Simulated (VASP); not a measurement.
# PbSe in VASP: single point with PBE+D3(BJ)

Aim: the single point of PbSe with PBE+D3(BJ).

Everything below comes from runs of VASP 6.6.1. Logs are shortened: lines on timing, memory, paths and dates and some standing lists are left out, and cuts for length are marked.

**1. The cell of the first run**

The cell holds a slab with vacuum, 4 atoms: a = 4.587 Å, b = 4.114 Å, c = 21.058 Å, α = 90.00°, β = 90.00°, γ = 90.00°.

**2. Single point, PBE+D3(BJ)**

INCAR

```
  ALGO = Normal
  DIPOL = 0.5 0.5 0.500
  EDIFF = 1E-6
  ENCUT = 400
  GGA = PE
  GGA_COMPAT = False
  IDIPOL = 3
  ISIF = 2
  ISMEAR = 0
  IVDW = 12
  LASPH = True
  LCHARG = False
  LDIPOL = True
  LREAL = False
  LWAVE = False
  NBANDS = 28
  NELM = 120
  NELMDL = -8
  PREC = Accurate
  SIGMA = 0.05
```

KPOINTS

```
k-points
0
Gamma
  7 8 1
```

POSCAR

```
PbSe
1.0
    4.5870000000      0.0000000000      0.0000000000
    0.0000000000      4.1144000000      0.0000000000
    0.0000000000      0.0000000000     21.0579998017
Pb Se
2 2
Direct
    0.0600000000      0.2500000000      0.5726089807
    0.5600000000      0.7500000000      0.4273910193
    0.5000000000      0.7500000000      0.5594073506
    0.0000000000      0.2500000000      0.4405926494
```

Potentials or basis: VASP PAW PBE potentials, release 64 (Pb_d, Se).

Run with:

```sh
$ cat potpaw_PBE.64/Pb_d/POTCAR potpaw_PBE.64/Se/POTCAR > POTCAR
$ mpirun -np 1 vasp_std > vasp.out
```

OUTCAR:

```text
EDIFF = 1E-6
   ENCUT = 400
   GGA = PE
   ISIF = 2
   ISMEAR = 0
   IVDW = 12
   LASPH = True
   LREAL = False
   NELM = 120
   NELMDL = -8
   PREC = Accurate
 IVDW          = 12

 ion  position               nearest neighbor table
   1  0.060  0.250  0.573-   4 2.79   3 2.90   3 2.90   3 3.30   3 3.30
   2  0.560  0.750  0.427-   3 2.79   4 2.90   4 2.90   4 3.30   4 3.30
   3  0.500  0.750  0.559-   2 2.79   1 2.90   1 2.90   1 3.30   1 3.30
   4  0.000  0.250  0.441-   1 2.79   2 2.90   2 2.90   2 3.30   2 3.30

  LATTYP: Found a simple orthorhombic cell.
 ALAT       =     4.1144000000
 B/A-ratio  =     1.1148648649
 C/A-ratio  =     5.1181216706

  Lattice vectors:

 A1 = (   0.0000000000,  -4.1144000000,   0.0000000000)
 A2 = (   4.5870000000,   0.0000000000,   0.0000000000)
 A3 = (   0.0000000000,   0.0000000000,  21.0579998017)

Analysis of symmetry for initial positions (statically):
=====================================================================
 Subroutine PRICEL returns:
 Original cell was already a primitive cell.

 Routine SETGRP: Setting up the symmetry group for a
 simple orthorhombic supercell.

 Subroutine GETGRP returns: Found  4 space group operations
 (whereof  1 operations were pure point group operations)
 out of a pool of  8 trial point group operations.

The static configuration has the point symmetry C_1 .
 The point group associated with its full space group is C_2v.

Analysis of symmetry for dynamics (positions and initial velocities):
=====================================================================
 Subroutine PRICEL returns:
 Original cell was already a primitive cell.

 Routine SETGRP: Setting up the symmetry group for a
 simple orthorhombic supercell.

 Subroutine GETGRP returns: Found  4 space group operations
 (whereof  1 operations were pure point group operations)
 out of a pool of  8 trial point group operations.

The dynamic configuration has the point symmetry C_1 .
 The point group associated with its full space group is C_2v.

 Subroutine INISYM returns: Found  4 space group operations
 (whereof  1 operations are pure point group operations),
 and found     1 'primitive' translations

----------------------------------------------------------------------------------------

                                     Primitive cell

  volume of cell :     397.4224

  direct lattice vectors                    reciprocal lattice vectors
     4.587000000  0.000000000  0.000000000     0.218007412  0.000000000  0.000000000
     0.000000000  4.114400000  0.000000000     0.000000000  0.243048804  0.000000000
     0.000000000  0.000000000 21.057999802     0.000000000  0.000000000  0.047487891

  length of vectors
     4.587000000  4.114400000 21.057999802     0.218007412  0.243048804  0.047487891

  position of ions in fractional coordinates (direct lattice)
     0.060000000  0.250000000  0.572608981
     0.560000000  0.750000000  0.427391019
     0.500000000  0.750000000  0.559407351
     0.000000000  0.250000000  0.440592649

  ion indices of the primitive-cell ions
   primitive index   ion index
                 1           1
                 2           2
                 3           3
                 4           4

----------------------------------------------------------------------------------------

 KPOINTS: k-points

Automatic generation of k-mesh.
 Grid dimensions read from file:
 generate k-points for:    7    8    1

 Generating k-lattice:

  Cartesian coordinates                     Fractional coordinates (reciprocal lattice)
     0.031143916  0.000000000  0.000000000     0.142857143  0.000000000  0.000000000
     0.000000000  0.030381101  0.000000000     0.000000000  0.125000000  0.000000000
     0.000000000  0.000000000  0.047487891     0.000000000  0.000000000  1.000000000

  Length of vectors
     0.031143916  0.030381101  0.047487891

  Shift w.r.t. Gamma in fractional coordinates (k-lattice)
     0.000000000  0.000000000  0.000000000

 Subroutine IBZKPT returns following result:
 ===========================================

 Found     20 irreducible k-points:

 Following reciprocal coordinates:
            Coordinates               Weight
  0.000000  0.000000  0.000000      1.000000
  0.142857  0.000000  0.000000      2.000000
  0.285714  0.000000  0.000000      2.000000
  0.428571  0.000000  0.000000      2.000000
  0.000000  0.125000  0.000000      2.000000
  0.142857  0.125000  0.000000      4.000000
[... 12 lines left out ...]
  0.285714  0.500000  0.000000      2.000000
  0.428571  0.500000  0.000000      2.000000
   k-points           NKPTS =     20   k-points in BZ     NKDIM =     20   number of bands    NBANDS=     28
   number of dos      NEDOS =    301   number of ions     NIONS =      4
   total plane-waves  NPLWV = 117600
   dimension x,y,z NGX =    30 NGY =   28 NGZ =  140
   dimension x,y,z NGXF=    60 NGYF=   56 NGZF=  280
   ions per type =               2   2
   NGX,Y,Z   is equivalent  to a cutoff of  10.87, 11.31, 11.05 a.u.
   NGXF,Y,Z  is equivalent  to a cutoff of  21.75, 22.63, 22.11 a.u.
 SYSTEM =  unknown system
   PREC   = accura    normal or accurate (medium, high low for compatibility)
   ISTART =      0    job   : 0-new  1-cont  2-samecut
   ICHARG =      2    charge: 1-file 2-atom 10-const
   ISPIN  =      1    spin polarized calculation?
   LNONCOLLINEAR =      F non collinear calculations
   LSORBIT =      F    spin-orbit coupling
   LASPH  =      T    aspherical Exc in radial PAW
   ENCUT  =  400.0 eV  29.40 Ry    5.42 a.u.   7.48  6.71 34.34*2*pi/ulx,y,z
   NELM   =    120;   NELMIN=  2; NELMDL= -8     # of ELM steps
   EDIFF  = 0.1E-05   stopping-criterion for ELM
   LREAL  =      F    real-space projection
   EDIFFG = 0.1E-04   stopping-criterion for IOM
   NSW    =      0    number of steps for IOM
   IBRION =     -1    ionic relax: 0-MD 1-quasi-New 2-CG
   NFREE  =      0    steps in history (QN), initial steepest desc. (CG)
   ISIF   =      2    stress and relaxation
   ISYM   =      2    0-nonsym 1-usesym 2-fastsym
   POTIM  = 0.5000    time-step for ionic-motion
   TEBEG  =    0.0;   TEEND  =   0.0 temperature during run
   PSTRESS=    0.0 pullay stress
   NELECT =      40.0000    total number of electrons
   NUPDOWN=      -1.0000    fix difference up-down
   EMIN   =  10.00;   EMAX   =-10.00  energy-range for DOS
   EFERMI =   0.00;   METHOD = LEGACY
   ISMEAR =     0;   SIGMA  =   0.05  broadening in eV -4-tet -1-fermi 0-gaus
   EFERMI_NEDOS =   21; number of points for ismear=-14 and -15
   IALGO  =     38    algorithm
   IMIX   =      4    mixing-type and parameters
     AMIX     =   0.40;   BMIX     =  1.00
     AMIX_MAG =   1.60;   BMIX_MAG =  1.00
  volume/ion in A,a.u.               =      99.36       670.48
  Fermi-wavevector in a.u.,A,eV,Ry     =   0.761513  1.439051  7.890048  0.579902
  Thomas-Fermi vector in A             =   1.860770
   LORBIT       =      0    0 simple, 1 ext, 2 COOP (PROOUT), +10 PAW based schemes
   GGA     = PE    functional components
   LHFCALC =     F    Hartree Fock is set to
   AEXX    =    0.0000 exact exchange contribution
   IVDW    =    12    specifies the selected vdW correction
   LEPSILON=     F    determine dielectric tensor
   LRPA    =     F    only Hartree local field effects (RPA)
 non-spin polarized calculation
 Gauss-broadening in eV      SIGMA  =   0.05
  energy-cutoff  :      400.00
  volume of cell :      397.42
 maximum number of plane-waves:      7251
 NGX is ok and might be reduce to    30
   NGX = 15   NGY = 13   NGZ = 69

 dipolmoment           0.000000      0.000000      0.000000 electrons x Angstroem

 number of electron      39.9999986 magnetization

 dipolmoment           0.000000      0.000000     -0.000000 electrons x Angstroem

 Free energy of the ion-electron system (eV)
  ---------------------------------------------------
  ext. energy  EPLUGINS =         0.00000000
  ---------------------------------------------------
  free energy    TOTEN  =       -15.94540173 eV

  energy without entropy =      -15.94540173  energy(sigma->0) =      -15.94540173

 E-fermi :  -1.3845     XC(G=0):  -3.2733

 val. band max:       -1.6096179722   @ k =   0.4286   0.0000   0.0000
 cond. band min:      -0.4211260906   @ k =   0.0000   0.3750   0.0000
 fundamental gap:      1.1884918816
 Fermi energy:        -1.3844632768

 k-point     1 :       0.0000    0.0000    0.0000
  band No.  band energies     occupation
      1     -18.2060      2.00000
      2     -18.1208      2.00000
      3     -18.0972      2.00000
      4     -18.0801      2.00000
      5     -18.0733      2.00000
      6     -18.0725      2.00000
[... 20 lines left out ...]
     27       3.1072      0.00000
     28       3.7399      0.00000

 k-point     2 :       0.1429    0.0000    0.0000
  band No.  band energies     occupation
      1     -18.1990      2.00000
      2     -18.1230      2.00000
      3     -18.0931      2.00000
      4     -18.0826      2.00000
      5     -18.0769      2.00000
      6     -18.0696      2.00000
[... 20 lines left out ...]
     27       2.9279      0.00000
     28       3.8004      0.00000

 k-point     3 :       0.2857    0.0000    0.0000
  band No.  band energies     occupation
      1     -18.1815      2.00000
      2     -18.1301      2.00000
      3     -18.0877      2.00000
      4     -18.0840      2.00000
      5     -18.0831      2.00000
      6     -18.0652      2.00000
[... 20 lines left out ...]
     27       3.0956      0.00000
     28       3.2935      0.00000

 k-point     4 :       0.4286    0.0000    0.0000
  band No.  band energies     occupation
      1     -18.1609      2.00000
      2     -18.1429      2.00000
      3     -18.0912      2.00000
      4     -18.0899      2.00000
      5     -18.0728      2.00000
      6     -18.0661      2.00000
[... 20 lines left out ...]
     27       3.4254      0.00000
     28       3.8737      0.00000

 k-point     5 :       0.0000    0.1250    0.0000
  band No.  band energies     occupation
      1     -18.1979      2.00000
      2     -18.1142      2.00000
      3     -18.0922      2.00000
      4     -18.0867      2.00000
      5     -18.0777      2.00000
      6     -18.0717      2.00000
[... 20 lines left out ...]
     27       2.9469      0.00000
     28       3.7779      0.00000

 k-point     6 :       0.1429    0.1250    0.0000
  band No.  band energies     occupation
      1     -18.1925      2.00000
      2     -18.1172      2.00000
      3     -18.0895      2.00000
      4     -18.0886      2.00000
      5     -18.0806      2.00000
      6     -18.0686      2.00000
[... 339 lines left out ...]
      5     -18.0766      2.00000
      6     -18.0766      2.00000
[... 20 lines left out ...]
     27       4.0795      0.00000
     28       4.0795      0.00000

 k-point    18 :       0.1429    0.5000    0.0000
  band No.  band energies     occupation
      1     -18.1534      2.00000
      2     -18.1534      2.00000
      3     -18.0985      2.00000
      4     -18.0985      2.00000
      5     -18.0760      2.00000
      6     -18.0760      2.00000
[... 20 lines left out ...]
     27       4.1522      0.00000
     28       4.1522      0.00000

 k-point    19 :       0.2857    0.5000    0.0000
  band No.  band energies     occupation
      1     -18.1784      2.00000
      2     -18.1784      2.00000
      3     -18.0944      2.00000
      4     -18.0944      2.00000
      5     -18.0748      2.00000
      6     -18.0748      2.00000
[... 20 lines left out ...]
     27       4.3098      0.00000
     28       4.3098      0.00000

 k-point    20 :       0.4286    0.5000    0.0000
  band No.  band energies     occupation
      1     -18.1970      2.00000
      2     -18.1970      2.00000
      3     -18.0933      2.00000
      4     -18.0933      2.00000
      5     -18.0739      2.00000
      6     -18.0739      2.00000
[... 20 lines left out ...]
     27       5.0315      0.00000
     28       5.0315      0.00000

------------------------ aborting loop because EDIFF is reached ----------------------------------------

 vacuum level on the upper side and lower side of the slab       (xc-potential included)        -0.190        -0.190

 Edisp (eV)   -0.97380

 E8    (eV) :    -0.4789

  FORCE on cell =-STRESS in cart. coord.  units (eV):
  Direction    XX          YY          ZZ          XY          YZ          ZX
  --------------------------------------------------------------------------------------
  -------------------------------------------------------------------------------------
  Total       0.45769     2.32637     0.53696     0.00000     0.00000     0.00000
  in kB       1.84515     9.37859     2.16472     0.00000     0.00000     0.00000
  external pressure =        4.46 kB  Pullay stress =        0.00 kB

 VOLUME and BASIS-vectors are now :
 -----------------------------------------------------------------------------
  energy-cutoff  :      400.00
  volume of cell :      397.42
      direct lattice vectors                 reciprocal lattice vectors
     4.587000000  0.000000000  0.000000000     0.218007412  0.000000000  0.000000000
     0.000000000  4.114400000  0.000000000     0.000000000  0.243048804  0.000000000
     0.000000000  0.000000000 21.057999802     0.000000000  0.000000000  0.047487891

 POSITION                                       TOTAL-FORCE (eV/Angst)
 -----------------------------------------------------------------------------------
      0.27522      1.02860     12.05800        -0.113705      0.000000      0.045032
      2.56872      3.08580      9.00000        -0.113705     -0.000000     -0.045032
      2.29350      3.08580     11.78000         0.113705     -0.000000      0.180487
      0.00000      1.02860      9.27800         0.113705      0.000000     -0.180487
 -----------------------------------------------------------------------------------
    total drift:                                0.000061      0.000000     -0.000005

  FREE ENERGIE OF THE ION-ELECTRON SYSTEM (eV)
  ---------------------------------------------------
  free  energy   TOTEN  =       -16.9192038686 eV

  energy  without entropy=      -16.9192038686  energy(sigma->0) =      -16.91920387

 vacuum level on the upper side and lower side of the slab         2.416         2.416
```

Wall time 5.4 min (1 thread of Intel Xeon 8259CL, shared host); peak memory 0.42 GiB.

Results:

* Free energy: -16.9192 eV
* Largest force: 0.213 eV/Å
* Band gap on the k mesh: 1.19 eV (least direct gap 1.59 eV)
* Dispersion energy per atom: -0.243 eV

Forces on the atoms (eV/Å):
```
Pb  -0.114  0.000  0.045
Pb  -0.114  0.000 -0.045
Se   0.114  0.000  0.180
Se   0.114  0.000 -0.180
```

Levels at points of the mesh, in eV from the valence-band top:
```tsv
k point	band 17	band 18	band 19	band 20	band 21	band 22	band 23	band 24
(0.00, 0.00, 0.00)	-2.18	-1.73	-1.10	-0.24	1.35	3.51	4.03	4.32
(0.00, 0.50, 0.00)	-1.43	-1.43	-0.85	-0.85	1.33	1.33	2.37	2.37
```

Caveat: spin-orbit coupling is left out, which moves the levels of the heavy elements.
